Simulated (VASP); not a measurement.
# HfS2 in VASP: single point with PBEsol

Aim: the single point of HfS2 with PBEsol.

All numbers are computed with VASP 6.6.1; they aren't measurements. Logs are shortened: lines on timing, memory, paths and dates and some standing lists are left out, and cuts for length are marked.

## 1. The cell of the first run

The cell holds a slab with vacuum, 18 atoms: a = 3.592 Å, b = 8.606 Å, c = 27.512 Å, α = 90.00°, β = 90.00°, γ = 90.00°.

## 2. Single point, PBEsol

Contents of INCAR:

```
SYSTEM = HfS2
  PREC = Accurate
  ENCUT = 450
  EDIFF = 1E-6
  ISMEAR = 0
  SIGMA = 0.05
  LREAL = .FALSE.
  LASPH = .TRUE.
  NELM = 300
  ALGO = Normal
  ISIF = 2
  LWAVE = .FALSE.
  LCHARG = .FALSE.
  LDIPOL = .TRUE.
  IDIPOL = 3
  DIPOL = 0.5 0.5 0.506
  GGA = PS
  NBANDS = 81
  GGA_COMPAT = .FALSE.
  NELMDL = -8
  AMIX = 0.1
  BMIX = 1E-4
  AMIX_MAG = 0.4
  BMIX_MAG = 1E-4
  KPAR = 4
```

Contents of KPOINTS:

```
Automatic mesh
0
G
  7 3 1
  0 0 0
```

Contents of POSCAR:

```
HfS2
1.0
    3.5922573142      0.0000000000      0.0000000000
    0.0000000000      8.6064923829      0.0000000000
    0.0000000000      0.0000000000     27.5115988785
S Hf
12 6
Direct
    0.0000000000      0.2905928979      0.2726122910
    0.5000000000      0.9707277685      0.3227592078
    0.5000000000      0.5519135643      0.3507399200
    0.0000000000      0.2320484349      0.4008868368
    0.0000000000      0.8132342308      0.4288675491
    0.5000000000      0.4933691013      0.4790144658
    0.5000000000      0.0745548972      0.5069951781
    0.0000000000      0.7546897677      0.5571420948
    0.0000000000      0.3358755636      0.5851228071
    0.5000000000      0.0160104341      0.6352697238
    0.5000000000      0.5971962300      0.6632504361
    0.0000000000      0.2773311006      0.7133973528
    0.5000000000      0.2613206664      0.3367495639
    0.0000000000      0.5226413328      0.4148771929
    0.5000000000      0.7839619992      0.4930048219
    0.0000000000      0.0452826657      0.5711324509
    0.5000000000      0.3066033321      0.6492600800
    0.0000000000      0.5679239985      0.7273877090
```

Potentials or basis: VASP PAW PBE potentials, release 64 (S, Hf_pv).

Launch:

```console
$ cat potpaw_PBE.64/S/POTCAR potpaw_PBE.64/Hf_pv/POTCAR > POTCAR
$ mpirun -np 4 vasp_std > vasp.out
```

OUTCAR:

```text
SYSTEM = HfS2
   PREC = Accurate
   ENCUT = 450
   EDIFF = 1E-6
   ISMEAR = 0
   LREAL = .FALSE.
   LASPH = .TRUE.
   NELM = 300
   ISIF = 2
   GGA = PS
   NELMDL = -8
   AMIX = 0.1
   AMIX_MAG = 0.4

 ion  position               nearest neighbor table
   1  0.000  0.291  0.273-  13 2.53  13 2.53
   2  0.500  0.971  0.323-  13 2.53
   3  0.500  0.552  0.351-  13 2.53  14 2.53  14 2.53
   4  0.000  0.232  0.401-  14 2.53  13 2.53  13 2.53
   5  0.000  0.813  0.429-  15 2.53  15 2.53  14 2.53
   6  0.500  0.493  0.479-  15 2.53  14 2.53  14 2.53
   7  0.500  0.075  0.507-  16 2.53  16 2.53  15 2.53
   8  0.000  0.755  0.557-  16 2.53  15 2.53  15 2.53
   9  0.000  0.336  0.585-  16 2.53  17 2.53  17 2.53
  10  0.500  0.016  0.635-  16 2.53  16 2.53  17 2.53
  11  0.500  0.597  0.663-  17 2.53  18 2.53  18 2.53
  12  0.000  0.277  0.713-  17 2.53  17 2.53  18 2.53
  13  0.500  0.261  0.337-   3 2.53   2 2.53   1 2.53   1 2.53   4 2.53   4 2.53  14 3.59  14 3.59

  14  0.000  0.523  0.415-   4 2.53   3 2.53   6 2.53   3 2.53   6 2.53   5 2.53  13 3.59  13 3.59
                            15 3.59  15 3.59
  15  0.500  0.784  0.493-   5 2.53   5 2.53   6 2.53   8 2.53   8 2.53   7 2.53  14 3.59  14 3.59
                            16 3.59  16 3.59
  16  0.000  0.045  0.571-   7 2.53   7 2.53   9 2.53   8 2.53  10 2.53  10 2.53  15 3.59  15 3.59
                            17 3.59  17 3.59
  17  0.500  0.307  0.649-  12 2.53  12 2.53  11 2.53   9 2.53   9 2.53  10 2.53  18 3.59  18 3.59
                            16 3.59  16 3.59
  18  0.000  0.568  0.727-  12 2.53  11 2.53  11 2.53  17 3.59  17 3.59

  LATTYP: Found a simple orthorhombic cell.
 ALAT       =     3.5922573142
 B/A-ratio  =     2.3958451832
 C/A-ratio  =     7.6585824656

  Lattice vectors:

 A1 = (   3.5922573142,   0.0000000000,   0.0000000000)
 A2 = (   0.0000000000,   8.6064923829,   0.0000000000)
 A3 = (   0.0000000000,   0.0000000000,  27.5115988785)

Analysis of symmetry for initial positions (statically):
=====================================================================
 Subroutine PRICEL returns:
 Original cell was already a primitive cell.

 Routine SETGRP: Setting up the symmetry group for a
 simple orthorhombic supercell.

 Subroutine GETGRP returns: Found  2 space group operations
 (whereof  2 operations were pure point group operations)
 out of a pool of  8 trial point group operations.

The static configuration has the point symmetry C_1h.

Analysis of symmetry for dynamics (positions and initial velocities):
=====================================================================
 Subroutine PRICEL returns:
 Original cell was already a primitive cell.

 Routine SETGRP: Setting up the symmetry group for a
 simple orthorhombic supercell.

 Subroutine GETGRP returns: Found  2 space group operations
 (whereof  2 operations were pure point group operations)
 out of a pool of  8 trial point group operations.

The dynamic configuration has the point symmetry C_1h.

 Subroutine INISYM returns: Found  2 space group operations
 (whereof  2 operations are pure point group operations),
 and found     1 'primitive' translations

----------------------------------------------------------------------------------------

                                     Primitive cell

  volume of cell :     850.5688

  direct lattice vectors                    reciprocal lattice vectors
     3.592257314  0.000000000  0.000000000     0.278376495  0.000000000  0.000000000
     0.000000000  8.606492383  0.000000000     0.000000000  0.116191354  0.000000000
     0.000000000  0.000000000 27.511598878     0.000000000  0.000000000  0.036348305

  length of vectors
     3.592257314  8.606492383 27.511598878     0.278376495  0.116191354  0.036348305

  position of ions in fractional coordinates (direct lattice)
     0.000000000  0.290592898  0.272612291
     0.500000000  0.970727768  0.322759208
     0.500000000  0.551913564  0.350739920
     0.000000000  0.232048435  0.400886837
     0.000000000  0.813234231  0.428867549
     0.500000000  0.493369101  0.479014466
[... 10 lines left out ...]
     0.500000000  0.306603332  0.649260080
     0.000000000  0.567923998  0.727387709

  ion indices of the primitive-cell ions
   primitive index   ion index
                 1           1
                 2           2
                 3           3
                 4           4
                 5           5
                 6           6
[... 10 lines left out ...]
                17          17
                18          18

----------------------------------------------------------------------------------------

 KPOINTS: Automatic mesh

Automatic generation of k-mesh.
 Grid dimensions read from file:
 generate k-points for:    7    3    1

 Generating k-lattice:

  Cartesian coordinates                     Fractional coordinates (reciprocal lattice)
     0.039768071  0.000000000  0.000000000     0.142857143  0.000000000  0.000000000
     0.000000000  0.038730451  0.000000000     0.000000000  0.333333333  0.000000000
     0.000000000  0.000000000  0.036348305     0.000000000  0.000000000  1.000000000

  Length of vectors
     0.039768071  0.038730451  0.036348305

  Shift w.r.t. Gamma in fractional coordinates (k-lattice)
     0.000000000  0.000000000  0.000000000

 Subroutine IBZKPT returns following result:
 ===========================================

 Found      8 irreducible k-points:

 Following reciprocal coordinates:
            Coordinates               Weight
  0.000000  0.000000  0.000000      1.000000
  0.142857  0.000000  0.000000      2.000000
  0.285714  0.000000  0.000000      2.000000
  0.428571  0.000000  0.000000      2.000000
  0.000000  0.333333  0.000000      2.000000
  0.142857  0.333333  0.000000      4.000000
  0.285714  0.333333  0.000000      4.000000
  0.428571  0.333333  0.000000      4.000000
   k-points           NKPTS =      8   k-points in BZ     NKDIM =      8   number of bands    NBANDS=     81
   number of dos      NEDOS =    301   number of ions     NIONS =     18
   total plane-waves  NPLWV = 322560
   dimension x,y,z NGX =    28 NGY =   60 NGZ =  192
   dimension x,y,z NGXF=    56 NGYF=  120 NGZF=  384
   ions per type =              12   6
   NGX,Y,Z   is equivalent  to a cutoff of  12.96, 11.59, 11.60 a.u.
   NGXF,Y,Z  is equivalent  to a cutoff of  25.92, 23.18, 23.20 a.u.
 SYSTEM =  HfS2
   PREC   = accura    normal or accurate (medium, high low for compatibility)
   ISTART =      0    job   : 0-new  1-cont  2-samecut
   ICHARG =      2    charge: 1-file 2-atom 10-const
   ISPIN  =      1    spin polarized calculation?
   LNONCOLLINEAR =      F non collinear calculations
   LSORBIT =      F    spin-orbit coupling
   LASPH  =      T    aspherical Exc in radial PAW
   ENCUT  =  450.0 eV  33.07 Ry    5.75 a.u.   6.21 14.89 47.59*2*pi/ulx,y,z
   NELM   =    300;   NELMIN=  2; NELMDL= -8     # of ELM steps
   EDIFF  = 0.1E-05   stopping-criterion for ELM
   LREAL  =      F    real-space projection
   EDIFFG = 0.1E-04   stopping-criterion for IOM
   NSW    =      0    number of steps for IOM
   IBRION =     -1    ionic relax: 0-MD 1-quasi-New 2-CG
   NFREE  =      0    steps in history (QN), initial steepest desc. (CG)
   ISIF   =      2    stress and relaxation
   ISYM   =      2    0-nonsym 1-usesym 2-fastsym
   POTIM  = 0.5000    time-step for ionic-motion
   TEBEG  =    0.0;   TEEND  =   0.0 temperature during run
   PSTRESS=    0.0 pullay stress
   NELECT =     132.0000    total number of electrons
   NUPDOWN=      -1.0000    fix difference up-down
   EMIN   =  10.00;   EMAX   =-10.00  energy-range for DOS
   EFERMI =   0.00;   METHOD = LEGACY
   ISMEAR =     0;   SIGMA  =   0.05  broadening in eV -4-tet -1-fermi 0-gaus
   EFERMI_NEDOS =   21; number of points for ismear=-14 and -15
   IALGO  =     38    algorithm
   IMIX   =      4    mixing-type and parameters
     AMIX     =   0.10;   BMIX     =  0.00
     AMIX_MAG =   0.40;   BMIX_MAG =  0.00
  volume/ion in A,a.u.               =      47.25       318.88
  Fermi-wavevector in a.u.,A,eV,Ry     =   0.879758  1.662501 10.530546  0.773973
  Thomas-Fermi vector in A             =   2.000025
   LORBIT       =      0    0 simple, 1 ext, 2 COOP (PROOUT), +10 PAW based schemes
   GGA     = PS    functional components
   LHFCALC =     F    Hartree Fock is set to
   AEXX    =    0.0000 exact exchange contribution
   IVDW    =     0    specifies the selected vdW correction
   LEPSILON=     F    determine dielectric tensor
   LRPA    =     F    only Hartree local field effects (RPA)
 non-spin polarized calculation
 Gauss-broadening in eV      SIGMA  =   0.05
  energy-cutoff  :      450.00
  volume of cell :      850.57
 maximum number of plane-waves:     18464
 NGX is ok and might be reduce to    28

 dipolmoment           0.000000      0.000000      0.010161 electrons x Angstroem

 number of electron     131.9999997 magnetization

 dipolmoment           0.000000      0.000000     -0.469129 electrons x Angstroem

 Free energy of the ion-electron system (eV)
  ---------------------------------------------------
  ext. energy  EPLUGINS =         0.00000000
  ---------------------------------------------------
  free energy    TOTEN  =      -136.34107233 eV

  energy without entropy =     -136.31717206  energy(sigma->0) =     -136.32912219

 E-fermi :  -1.0811     XC(G=0):  -5.2278

 val. band max:       -1.0965825392   @ k =   0.4286   0.0000   0.0000
 cond. band min:      -1.0717817799   @ k =   0.0000   0.3333   0.0000
 fundamental gap:      0.0248007593
 Fermi energy:        -1.0811108292

 k-point     1 :       0.0000    0.0000    0.0000
  band No.  band energies     occupation
      1     -33.6963      2.00000
      2     -33.5662      2.00000
      3     -33.3206      2.00000
      4     -32.6930      2.00000
      5     -32.6410      2.00000
      6     -32.6140      2.00000
[... 70 lines left out ...]
     77       1.0424      0.00000
     78       1.1723      0.00000
[... 565 lines left out ...]
     77       1.6011      0.00000
     78       1.9054      0.00000
 [bands above 78 left out]

------------------------ aborting loop because EDIFF is reached ----------------------------------------

 vacuum level on the upper side and lower side of the slab       (xc-potential included)        -1.431         1.293

  FORCE on cell =-STRESS in cart. coord.  units (eV):
  Direction    XX          YY          ZZ          XY          YZ          ZX
  --------------------------------------------------------------------------------------
  -------------------------------------------------------------------------------------
  Total       -8.5181053     -6.5748106     -3.3731601      0.0000000     -0.7803770      0.0000000
  in kB      -16.0451629    -12.3846681     -6.3538664      0.0000000     -1.4699602      0.0000000
  external PRESSURE =     -11.5945658 kB  Pullay stress =       0.0000000 kB

 VOLUME and BASIS-vectors are now :
 -----------------------------------------------------------------------------
  energy-cutoff  :      450.00
  volume of cell :      850.57
      direct lattice vectors                 reciprocal lattice vectors
     3.592257314  0.000000000  0.000000000     0.278376495  0.000000000  0.000000000
     0.000000000  8.606492383  0.000000000     0.000000000  0.116191354  0.000000000
     0.000000000  0.000000000 27.511598878     0.000000000  0.000000000  0.036348305

 POSITION                                       TOTAL-FORCE (eV/Angst)
 -----------------------------------------------------------------------------------
      0.00000      2.50099      7.50000         0.000000     -0.516974      0.892825
      1.79613      8.35456      8.87962         0.000000      1.022447     -0.108756
      1.79613      4.75004      9.64942         0.000000      0.385718      0.304705
      0.00000      1.99712     11.02904         0.000000      0.310087      0.475682
      0.00000      6.99909     11.79883         0.000000      0.209137      0.257672
      1.79613      4.24618     13.17845         0.000000      0.217719      0.258090
[... 10 lines left out ...]
      1.79613      2.63878     17.86218         0.000000     -0.250812     -1.077258
      0.00000      4.88783     20.01160         0.000000     -1.465066     -1.179985
 -----------------------------------------------------------------------------------
    total drift:                               -0.000000      0.001095     -0.000930

  FREE ENERGIE OF THE ION-ELECTRON SYSTEM (eV)
  ---------------------------------------------------
  free  energy   TOTEN  =      -136.3410723263 eV

  energy  without entropy=     -136.3171720612  energy(sigma->0) =     -136.32912219

 vacuum level on the upper side and lower side of the slab         2.881         5.663
```

Wall time 30 min (4 MPI ranks of Intel Xeon 6975P-C (Granite Rapids), shared host); peak memory 0.82 GiB.

Results:

* Free energy: -136.3411 eV
* Largest force: 1.881 eV/Å
* Band gap on the k mesh: zero (bands 66 and 67 overlap by 0.03 eV)

Forces on the atoms (eV/Å):
```
S    0.000 -0.517  0.893
S    0.000  1.022 -0.109
S    0.000  0.386  0.305
S    0.000  0.310  0.476
S    0.000  0.209  0.258
S    0.000  0.218  0.258
S    0.000  0.151  0.347
S    0.000  0.162  0.285
S    0.000  0.179  0.409
S    0.000  0.184  0.386
S    0.000  0.292  0.680
S    0.000  1.122  0.958
Hf   0.000 -0.894 -1.121
Hf   0.000 -0.534 -0.572
Hf   0.000 -0.328 -0.574
Hf   0.000 -0.245 -0.621
Hf   0.000 -0.251 -1.077
Hf   0.000 -1.465 -1.180
```

Levels at points of the mesh, in eV from the Fermi level:
| k point | band 64 | band 65 | band 66 | band 67 | band 68 | band 69 |
| --- | --- | --- | --- | --- | --- | --- |
| (0.00, 0.00, 0.00) | -0.24 | -0.24 | 0.01 | 0.07 | 0.40 | 0.44 |

Caveat: the PAW data sets were made with another functional, which shifts forces and pressure a little; spin-orbit coupling is left out, which moves the levels of the heavy elements.

The gap in the log of VASP goes by the Fermi energy; the results here count the filled bands.